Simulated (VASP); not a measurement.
Write the native input for VASP 6.6.1 that does the following.

| Property | Result |
| --- | --- |
| Task | single point |
| Functional | PBEsol |
| Dispersion | D4 |
| Potentials or basis | VASP PAW PBE potentials, release 64 (O, Hf_pv, C) |
| Cutoff | 520 eV |
| k mesh | 12 × 12 × 1 |
| Occupations | gaussian, width 0.03 eV |
| Spin | no spin polarisation |
| Dipole correction | yes |
| Further INCAR settings | ALGO = Normal; EDIFF = 1e-06; NBANDS = 26; NELMDL = -8 |

The structure of Hf2CO2 lies in POSCAR:

```
Hf2CO2
1.0
    3.2364734811      0.0000000000      0.0000000000
   -1.6182367406      2.8028682533      0.0000000000
    0.0000000000      0.0000000000     32.9599999985
O Hf C
2 2 1
Direct
    0.6666666667      0.3333333333      0.2122242147
    0.3333333333      0.6666666667      0.3514893776
    0.3333333333      0.6666666667      0.2403898646
    0.6666666667      0.3333333333      0.3233237277
    0.0000000000      0.0000000000      0.2818567961
```

The input as run:

INCAR

```
PREC = Accurate ; ENCUT = 520
EDIFF = 1E-6 ; ISMEAR = 0
SIGMA = 0.03 ; LREAL = F
LASPH = T ; NELM = 120
ALGO = Normal ; ISIF = 2
LWAVE = F ; LCHARG = T
LDIPOL = T ; IDIPOL = 3
DIPOL = 0.5 0.5 0.282 ; GGA = PS
IVDW = 13 ; LELF = T
LVHAR = T ; LVACPOTAV = T
NBANDS = 26 ; GGA_COMPAT = F
NELMDL = -8
```

KPOINTS

```
Automatic mesh
0
Gamma
  12 12 1
```

Potentials or basis: VASP PAW PBE potentials, release 64 (O, Hf_pv, C).

The run is started by

```bash
$ cat potpaw_PBE.64/O/POTCAR potpaw_PBE.64/Hf_pv/POTCAR potpaw_PBE.64/C/POTCAR > POTCAR
$ mpirun -np 1 vasp_std > vasp.out
```

Results of the run:

The largest force is 0.168 eV/Å and the band gap on the k mesh is 0.95 eV (least direct gap 2.09 eV). The dispersion energy per atom is -0.080 eV.

Caveat: the PAW data sets were made with another functional, which shifts forces and pressure a little; spin-orbit coupling is left out, which moves the levels of the heavy elements.

Wall time 4.9 min on 1 thread of Intel(R) Xeon(R) Processor (Emerald Rapids), with other jobs on the host, peak memory 0.47 GiB.
